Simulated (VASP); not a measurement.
Crystal: Hf.

```xyz
2
Lattice="3.2000 0.0000 0.0000 -1.6000 2.7713 0.0000 0.0000 0.0000 5.0624" Properties=species:S:1:pos:R:3 pbc="T T T"
Hf    0.0000    1.8475    3.7968
Hf    1.6000    0.9238    1.2656
```

| Quantity | Value |
| --- | --- |
| Program | VASP 6.6.1 |
| Task | relaxation of cell and atoms |
| Functional | PBEsol |
| Potentials or basis | VASP PAW PBE potentials, release 64 (Hf_pv) |
| Cutoff | 600 eV |
| k mesh | 16 × 16 × 8 |
| Occupations | gaussian, width 0.05 eV |
| Spin | no spin polarisation |

At the start: pressure -4.4 GPa; volume 22.45 Å³/atom.

Task: How do energy, volume and symmetry change on relaxing?

Result: Over 5 steps the energy falls by 12.8 meV/atom and the volume is 21.55 Å³/atom (-4.0 %); space group P6_3/mmc (No. 194, to 0.1 Å) before and after.

The path:
| step | energy change (eV) | largest force (eV/Å) | pressure (GPa) | volume (Å³) |
| --- | --- | --- | --- | --- |
| 1 | 0.0000 | 0.0000 | -4.40 | 44.89 |
| 2 | 0.0125 | 0.0000 | 6.07 | 41.01 |
| 3 | -0.0256 | 0.0000 | -0.05 | 43.10 |
| 4 | -0.0256 | 0.0000 | 0.05 | 43.07 |
| 5 | -0.0256 | 0.0000 | -0.05 | 43.10 |

Final structure:
```
Hf
1.0
     3.15855    0.00000    0.00000
    -1.57928    2.73539    0.00000
     0.00000    0.00000    4.98903
Hf
2
Cartesian
  0.0000 1.8236 3.7418
  1.5793 0.9118 1.2473
```

Caveat: the PAW data sets were made with another functional, which shifts forces and pressure a little.

Run time: the PBEsol cell relaxation behind this (2 atoms in its input) took 3 min of wall time on one MPI rank of AMD EPYC 9R45 (Zen 5). Launch command: `mpirun -np 1 vasp_std > vasp.out`. The host was shared with other jobs, which can slow a run.
